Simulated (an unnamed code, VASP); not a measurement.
**Br in VASP and in the unnamed code**

```xyz
4
Lattice="3.4940 -2.0715 0.0000 3.4940 2.0715 0.0000 0.0000 0.0000 8.5836" Properties=species:S:1:pos:R:3 pbc="T T T"
Br    3.4940   -1.4464    1.0224
Br    3.4940   -0.6251    5.3142
Br    3.4940    1.4464    7.5612
Br    3.4940    0.6251    3.2694
```

Alike in both runs: functional PBE; dispersion D3(BJ); k mesh 8 × 8 × 4; occupations gaussian, width 0.02 eV; no spin polarisation.

The unnamed code relaxed the structure, and its values are those at the end. VASP's run is a single point on that final structure, the one shown.

|  | VASP | unnamed code |
| --- | --- | --- |
| version | VASP 6.6.1 | unnamed code |
| potentials or method | VASP PAW PBE potentials, release 64 (Br) | scalar-relativistic, plane waves, PAW |
| plane-wave cutoff (eV) | 520 | 420 |
| valence electrons in the cell | 28 | 28 |

The unnamed code gave:

- gap on the k mesh at the Fermi level (eV): 1.32
- least direct gap on the mesh (eV): 1.36
- pressure (GPa): 0.0
- rms of the force components (eV/Å): 0.001

Task: Which values does VASP return?

Result: gap on the k mesh at the Fermi level (eV): 1.32; least direct gap on the mesh (eV): 1.36; pressure (GPa): 0.0; rms of the force components (eV/Å): 0.004.

Cost of the runs:

- unnamed code: 72 s of wall time on 1 thread of an Intel Xeon Platinum 8259CL (Skylake/Cascade Lake), started by `dft run input.yaml --threads 1 --pin off --max-ram 2560MiB --backend cpu --events-out ev --progress --plain --runs-dir out`.

Each time is that of a single run on a shared host, so it is rough. The unnamed code's time covers its whole relaxation, of 8 steps. The unnamed code was a development build.
